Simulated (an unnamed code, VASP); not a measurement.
**AlN in VASP and in the unnamed code**

INCAR

```
SYSTEM = AlN
PREC     = Accurate       ! precision mode
ENCUT    = 520            ! plane-wave cutoff, eV
EDIFF    = 1E-6           ! SCF threshold, eV
ISMEAR   = 0              ! smearing method
SIGMA    = 0.05           ! smearing width, eV
LREAL    = .FALSE.        ! projectors in reciprocal space
LASPH    = .TRUE.         ! aspherical terms in the spheres
NELM     = 60             ! most SCF steps
ALGO     = Normal         ! electronic algorithm
ISIF     = 2              ! what is computed and relaxed
LWAVE    = .FALSE.        ! write WAVECAR
LCHARG   = .FALSE.        ! write CHGCAR
GGA      = PE             ! functional
NBANDS   = 26             ! bands
```

Contents of KPOINTS:

```
Automatic mesh
0
G
  6 6 6
  0 0 0
```

POSCAR

```
AlN
1.0
    4.4025164325      0.0000000000      0.0000000000
    0.0000000000     -4.4025164325      0.0000000000
    0.0000000000      0.0000000000     -4.4025164325
Al N
4 4
Direct
   -0.0809495713     -0.0572399908     -0.0809495713
    0.5000000000      0.5000000000      0.0000000000
    0.5000000000      0.0000000000      0.5000000000
    0.0000000000      0.5000000000      0.5000000000
    0.7500000000      0.7500000000      0.7500000000
    0.2500000000      0.2500000000      0.7500000000
    0.2500000000      0.7500000000      0.2500000000
    0.7500000000      0.2500000000      0.2500000000
```

Input for the unnamed code:

```yaml
crystal:
  lattice:
    - [4.4025164325, 0.0, 0.0]
    - [0.0, -4.4025164325, 0.0]
    - [0.0, 0.0, -4.4025164325]
  atoms:
    - { symbol: Al, position: [-0.0809495713, -0.0572399908, -0.0809495713] }
    - { symbol: Al, position: [0.5, 0.5, 0.0] }
    - { symbol: Al, position: [0.5, 0.0, 0.5] }
    - { symbol: Al, position: [0.0, 0.5, 0.5] }
    - { symbol: "N", position: [0.75, 0.75, 0.75] }
    - { symbol: "N", position: [0.25, 0.25, 0.75] }
    - { symbol: "N", position: [0.25, 0.75, 0.25] }
    - { symbol: "N", position: [0.75, 0.25, 0.25] }
basis:
  ecutwfc: 420
kpoints:
  mp_grid: { grid: [6, 6, 6] }
hamiltonian:
  xc: pbe
  pseudopotentials: { kind: paw, paw: { folder: soft_1 } }
scf:
  occupations: { method: gaussian, width: 0.05 }
output:
  forces: true
  stress: true
  eigenvalues: true
```

Alike in both runs: task single point; functional PBE; k mesh 6 × 6 × 6; occupations gaussian, width 0.05 eV; no spin polarisation.

|  | VASP | unnamed code |
| --- | --- | --- |
| version | VASP 6.6.1 | unnamed code |
| potentials or method | VASP PAW PBE potentials, release 64 (Al, N) | scalar-relativistic, plane waves, PAW |
| plane-wave cutoff (eV) | 520 | 420 |
| valence electrons in the cell | 32 | 32 |

|  | VASP | unnamed code | unnamed code less VASP |
| --- | --- | --- | --- |
| gap on the k mesh at the Fermi level (eV) | 1.76 | 1.76 | +0.003 |
| least direct gap on the mesh (eV) | 1.86 | 1.87 | +0.005 |
| pressure (GPa) | 21.1 | 21.5 | +0.36 |
| traceless stress, the component that is largest in VASP (GPa) | -23.95 | -24.17 | -0.224 |
| rms of the force components (eV/Å) | 9.250 | 9.329 | +0.0786 |

Atom by atom the forces differ by 0.079 eV/Å (rms over components). The functional is the same, so the differences come from potentials, cutoffs and numerics.

Run times:

- unnamed code: 14 s of wall time on 2 threads of an Arm Neoverse N1, started by `dft run input.yaml --threads 2 --pin off --max-ram 4096MiB --backend cpu --events-out ev --progress --plain --runs-dir out`.

Each time is that of a single run on a host shared with other jobs, which can slow it. A run may also have computed things that aren't shown. The unnamed code was a development build.
